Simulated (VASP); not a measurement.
The system is Al2GaN3.

```
CELL_PARAMETERS angstrom
5.83401 0.00000 0.00000
-2.91700 5.05240 0.00000
0.00000 0.00000 5.47185
ATOMIC_POSITIONS crystal
Al 0.66667 0.00000 0.00000
Al 0.33333 0.33333 0.00000
Al 0.00000 0.66667 0.00000
Al 0.00000 0.00000 0.50000
Ga 0.66667 0.33333 0.50000
Ga 0.33333 0.66667 0.50000
N 0.66667 0.00000 0.37500
N 0.33333 0.33333 0.37500
N 0.00000 0.66667 0.37500
N 0.00000 0.00000 0.87500
N 0.66667 0.33333 0.87500
N 0.33333 0.66667 0.87500
```

* Program: VASP 6.6.1
* Task: relaxation of cell and atoms
* Functional: PBE
* Potentials or basis: VASP PAW PBE potentials, release 64 (Al, Ga_d, N)
* Cutoff: 600 eV
* k mesh: 3 × 3 × 4
* Occupations: gaussian, width 0.1 eV
* Spin: no spin polarisation

At the start: pressure -24.7 GPa; volume 13.44 Å³/atom.

Problem. How do energy, volume and symmetry change on relaxing?

Solution. Over 9 steps the energy falls by 236.4 meV/atom and the volume is 10.99 Å³/atom (-18.2 %); space group P31m (No. 157, to 0.1 Å) before and after.

Step by step:
```csv
step,energy change (eV),largest force (eV/Å),pressure (GPa),volume (Å³)
1,0.0000,0.8980,-24.66,161.29
2,-1.6995,0.4646,27.42,117.65
3,-2.7751,0.7170,0.11,131.94
4,-2.7750,0.7095,0.93,131.39
5,-2.8315,0.1933,0.69,131.50
6,-2.8316,0.2021,0.67,131.51
7,-2.8357,0.0564,-0.55,132.33
8,-2.8359,0.0478,-0.27,132.16
9,-2.8365,0.0198,0.08,131.93
```

Final structure:
```cif
data_structure
_symmetry_space_group_name_H-M 'P 1'
_symmetry_Int_Tables_number 1
_cell_length_a 5.4644
_cell_length_b 5.4644
_cell_length_c 5.1019
_cell_angle_alpha 90.000
_cell_angle_beta 90.000
_cell_angle_gamma 120.000
_cell_volume 131.93
loop_
_atom_site_label
_atom_site_type_symbol
_atom_site_fract_x
_atom_site_fract_y
_atom_site_fract_z
_atom_site_occupancy
Al1 Al 0.66890 0.00000 0.99732 1
Al2 Al 0.33110 0.33110 0.99732 1
Al3 Al 0.00000 0.66890 0.99732 1
Al4 Al 0.00000 0.00000 0.49895 1
Ga1 Ga 0.66667 0.33333 0.49846 1
Ga2 Ga 0.33333 0.66667 0.49846 1
N1 N 0.67573 0.00000 0.37146 1
N2 N 0.32427 0.32427 0.37146 1
N3 N 0.00000 0.67573 0.37146 1
N4 N 0.00000 0.00000 0.87369 1
N5 N 0.66667 0.33333 0.88705 1
N6 N 0.33333 0.66667 0.88705 1
```

Caveat: the volume moved by over 15 % at a fixed basis, so the end points are rough.

Cost: the PBE cell relaxation behind this (12 atoms in its input) took 7 min of wall time on one MPI rank of Intel Xeon 6975P-C (Granite Rapids). Command: `mpirun -np 1 vasp_std > vasp.out`. The host was shared, so the time is rough.
